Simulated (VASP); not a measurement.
# BaO (Fm-3m) in VASP: single point with LDA

Aim: the single point of BaO with LDA.

Everything below comes from runs of VASP 6.6.1. Logs are shortened: lines on timing, memory, paths and dates and some standing lists are left out, and cuts for length are marked.

### Step 1. The cell of the first run

Symmetry: Fm-3m, No. 225, cubic system. Conventional cell: a = 5.434 Å, b = 5.434 Å, c = 5.434 Å, α = 90.00°, β = 90.00°, γ = 90.00°. Ba (site symmetry m-3m) has 6 O at 2.72 Å within 3.6 Å. O (site symmetry m-3m) has 6 Ba at 2.72 Å within 3.6 Å.

### Step 2. Single point, LDA

INCAR reads:

```
SYSTEM = BaO
PREC = Accurate
ENCUT = 1340
EDIFF = 1E-6
ISMEAR = 0
SIGMA = 0.02
LREAL = .False.
LASPH = .True.
NELM = 120
ALGO = Normal
ISIF = 2
LWAVE = .False.
LCHARG = .False.
NBANDS = 15
GGA_COMPAT = .False.
```

KPOINTS reads:

```
regular mesh
0
Gamma
  8 8 8
  0 0 0
```

POSCAR reads:

```
BaO
1.0
    0.0000000000      2.7170902337      2.7170902337
    2.7170902337      0.0000000000      2.7170902337
    2.7170902337      2.7170902337      0.0000000000
Ba O
1 1
Direct
    0.0000000000      0.0000000000      0.0000000000
    0.5000000000      0.5000000000      0.5000000000
```

Potentials or basis: VASP PAW LDA potentials, release 64 (Ba_sv, O_h).

Run with:

```sh
cat potpaw_LDA.64/Ba_sv/POTCAR potpaw_LDA.64/O_h/POTCAR > POTCAR
mpirun -np 1 vasp_std > vasp.out
```

OUTCAR:

```text
SYSTEM = BaO
   PREC = Accurate
   ENCUT = 1340
   EDIFF = 1E-6
   ISMEAR = 0
   LREAL = .False.
   LASPH = .True.
   NELM = 120
   ISIF = 2

 ion  position               nearest neighbor table
   1  0.000  0.000  0.000-   2 2.72   2 2.72   2 2.72   2 2.72   2 2.72   2 2.72
   2  0.500  0.500  0.500-   1 2.72   1 2.72   1 2.72   1 2.72   1 2.72   1 2.72

  LATTYP: Found a face centered cubic cell.
 ALAT       =     5.4341804674

  Lattice vectors:

 A1 = (   0.0000000000,   2.7170902337,   2.7170902337)
 A2 = (   2.7170902337,   0.0000000000,   2.7170902337)
 A3 = (   2.7170902337,   2.7170902337,   0.0000000000)

Analysis of symmetry for initial positions (statically):
=====================================================================
 Subroutine PRICEL returns:
 Original cell was already a primitive cell.

 Routine SETGRP: Setting up the symmetry group for a
 face centered cubic supercell.

 Subroutine GETGRP returns: Found 48 space group operations
 (whereof 48 operations were pure point group operations)
 out of a pool of 48 trial point group operations.

The static configuration has the point symmetry O_h .

Analysis of symmetry for dynamics (positions and initial velocities):
=====================================================================
 Subroutine PRICEL returns:
 Original cell was already a primitive cell.

 Routine SETGRP: Setting up the symmetry group for a
 face centered cubic supercell.

 Subroutine GETGRP returns: Found 48 space group operations
 (whereof 48 operations were pure point group operations)
 out of a pool of 48 trial point group operations.

The dynamic configuration has the point symmetry O_h .

 Subroutine INISYM returns: Found 48 space group operations
 (whereof 48 operations are pure point group operations),
 and found     1 'primitive' translations

----------------------------------------------------------------------------------------

                                     Primitive cell

  volume of cell :      40.1183

  direct lattice vectors                    reciprocal lattice vectors
     0.000000000  2.717090234  2.717090234    -0.184020388  0.184020388  0.184020388
     2.717090234  0.000000000  2.717090234     0.184020388 -0.184020388  0.184020388
     2.717090234  2.717090234  0.000000000     0.184020388  0.184020388 -0.184020388

  length of vectors
     3.842545859  3.842545859  3.842545859     0.318732662  0.318732662  0.318732662

  position of ions in fractional coordinates (direct lattice)
     0.000000000  0.000000000  0.000000000
     0.500000000  0.500000000  0.500000000

  ion indices of the primitive-cell ions
   primitive index   ion index
                 1           1
                 2           2

[... 86 lines left out ...]
   ISMEAR =     0;   SIGMA  =   0.02  broadening in eV -4-tet -1-fermi 0-gaus
   EFERMI_NEDOS =   21; number of points for ismear=-14 and -15
   IALGO  =     38    algorithm
   IMIX   =      4    mixing-type and parameters
     AMIX     =   0.40;   BMIX     =  1.00
     AMIX_MAG =   1.60;   BMIX_MAG =  1.00
  volume/ion in A,a.u.               =      20.06       135.37
  Fermi-wavevector in a.u.,A,eV,Ry     =   1.205038  2.277192 19.757248  1.452117
  Thomas-Fermi vector in A             =   2.340746
   LORBIT       =      0    0 simple, 1 ext, 2 COOP (PROOUT), +10 PAW based schemes
   GGA     = CA    functional components
   LHFCALC =     F    Hartree Fock is set to
   AEXX    =    0.0000 exact exchange contribution
   IVDW    =     0    specifies the selected vdW correction
   LEPSILON=     F    determine dielectric tensor
   LRPA    =     F    only Hartree local field effects (RPA)
 non-spin polarized calculation
 Gauss-broadening in eV      SIGMA  =   0.02
  energy-cutoff  :     1340.00
  volume of cell :       40.12
 maximum number of plane-waves:      4520
 NGX is ok and might be reduce to    48

 number of electron      16.0000000 magnetization

 Free energy of the ion-electron system (eV)
  ---------------------------------------------------
  ext. energy  EPLUGINS =         0.00000000
  ---------------------------------------------------
  free energy    TOTEN  =       -13.11041306 eV

  energy without entropy =      -13.11041306  energy(sigma->0) =      -13.11041306

 E-fermi :   2.2622     XC(G=0): -10.3337

 val. band max:        2.1615301614   @ k =   0.5000   0.5000   0.0000
 cond. band min:       3.7614341682   @ k =   0.5000   0.5000   0.0000
 fundamental gap:      1.5999040069
 Fermi energy:         2.2621786901

 k-point     1 :       0.0000    0.0000    0.0000
  band No.  band energies     occupation
      1     -23.6288      2.00000
      2     -12.7145      2.00000
      3      -8.0155      2.00000
      4      -8.0155      2.00000
      5      -8.0155      2.00000
      6       1.6330      2.00000
      7       1.6330      2.00000
      8       1.6330      2.00000
      9       5.7223      0.00000
     10       6.7061      0.00000
     11       6.7061      0.00000
     12       6.7061      0.00000
     13       9.1706      0.00000
     14       9.1706      0.00000
[... 401 lines left out ...]
      2     -13.4644      2.00000
      3      -8.7873      2.00000
      4      -8.7591      2.00000
      5      -8.1199      2.00000
      6       0.3238      2.00000
      7       1.0526      2.00000
      8       1.1107      2.00000
      9       6.9113      0.00000
     10       7.5433      0.00000
     11      10.1887      0.00000
     12      10.3028      0.00000
     13      12.6227      0.00000
     14      14.2083      0.00000
     15      14.5638      0.00000

 [... further k-points ...]

------------------------ aborting loop because EDIFF is reached ----------------------------------------

  FORCE on cell =-STRESS in cart. coord.  units (eV):
  Direction    XX          YY          ZZ          XY          YZ          ZX
  --------------------------------------------------------------------------------------
  -------------------------------------------------------------------------------------
  Total        0.5486994      0.5486994      0.5486994      0.0000000      0.0000000     -0.0000000
  in kB       21.9130524     21.9130524     21.9130524      0.0000000      0.0000000     -0.0000000
  external PRESSURE =      21.9130524 kB  Pullay stress =       0.0000000 kB

 VOLUME and BASIS-vectors are now :
 -----------------------------------------------------------------------------
  energy-cutoff  :     1340.00
  volume of cell :       40.12
      direct lattice vectors                 reciprocal lattice vectors
     0.000000000  2.717090234  2.717090234    -0.184020388  0.184020388  0.184020388
     2.717090234  0.000000000  2.717090234     0.184020388 -0.184020388  0.184020388
     2.717090234  2.717090234  0.000000000     0.184020388  0.184020388 -0.184020388

 POSITION                                       TOTAL-FORCE (eV/Angst)
 -----------------------------------------------------------------------------------
      0.00000      0.00000      0.00000        -0.000000      0.000000     -0.000000
      2.71709      2.71709      2.71709         0.000000     -0.000000      0.000000
 -----------------------------------------------------------------------------------
    total drift:                               -0.000000     -0.000000     -0.000000

  FREE ENERGIE OF THE ION-ELECTRON SYSTEM (eV)
  ---------------------------------------------------
  free  energy   TOTEN  =       -13.1104130605 eV

  energy  without entropy=      -13.1104130605  energy(sigma->0) =      -13.11041306
```

OSZICAR:

```text
N       E                     dE             d eps       ncg     rms          rms(c)
DAV:   1     0.142273637620E+03    0.14227E+03   -0.13523E+04   870   0.211E+03
DAV:   2    -0.240522766756E+01   -0.14468E+03   -0.12564E+03  1216   0.284E+02
DAV:   3    -0.153988827610E+02   -0.12994E+02   -0.12465E+02  1116   0.828E+01
DAV:   4    -0.156920819954E+02   -0.29320E+00   -0.29289E+00  1022   0.127E+01
DAV:   5    -0.156981637389E+02   -0.60817E-02   -0.60810E-02  1150   0.178E+00    0.984E+00
DAV:   6    -0.134236479838E+02    0.22745E+01   -0.81170E+00  1052   0.220E+01    0.652E+00
DAV:   7    -0.131716763092E+02    0.25197E+00   -0.72166E-01   996   0.691E+00    0.258E+00
DAV:   8    -0.131136220809E+02    0.58054E-01   -0.12911E-01  1045   0.362E+00    0.482E-01
DAV:   9    -0.131103742034E+02    0.32479E-02   -0.85691E-03  1131   0.849E-01    0.202E-01
DAV:  10    -0.131104261479E+02   -0.51945E-04   -0.12280E-03   962   0.347E-01    0.526E-02
DAV:  11    -0.131104205072E+02    0.56407E-05   -0.13478E-04   996   0.115E-01    0.217E-02
DAV:  12    -0.131104131416E+02    0.73656E-05   -0.78951E-06  1108   0.310E-02    0.385E-03
DAV:  13    -0.131104130605E+02    0.81020E-07   -0.68224E-07   646   0.687E-03
   1 F= -.13110413E+02 E0= -.13110413E+02  d E =-.663226E-15
```

stdout:

```text
POSCAR found type information on POSCAR BaO
 POSCAR found :  2 types and       2 ions
 scaLAPACK will be used
 LDA part: xc-table for (Slater(with rela. corr.)+CA(PZ))
 , standard interpolation
 POSCAR, INCAR and KPOINTS ok, starting setup
 FFT: planning ... GRIDC
 FFT: planning ... GRID_SOFT
 FFT: planning ... GRID
 WAVECAR not read
 entering main loop
```

It took 65 s on 1 thread of Intel Xeon Platinum 8375C at 2.90GHz (Ice Lake), shared host; peak memory 0.31 GiB.

Results:

| Quantity | Value |
| --- | --- |
| Free energy | -13.1104 eV |
| Pressure | 2.2 GPa |
| Band gap on the k mesh | 1.60 eV |

Levels at points of the mesh, in eV from the valence-band top:
```
           k point  band 6  band 7  band 8  band 9  band 10  band 11
(0.00, 0.00, 0.00)   -0.53   -0.53   -0.53    3.56     4.54     4.54
(0.50, 0.00, 0.00)   -2.33   -1.80   -1.80    4.86     7.28     7.28
(0.50, 0.50, 0.00)   -0.26   -0.26    0.00    1.60     6.16     9.16
```

Caveat: spin-orbit coupling is left out, which moves the levels of the heavy elements. A k mesh can miss the band edges.
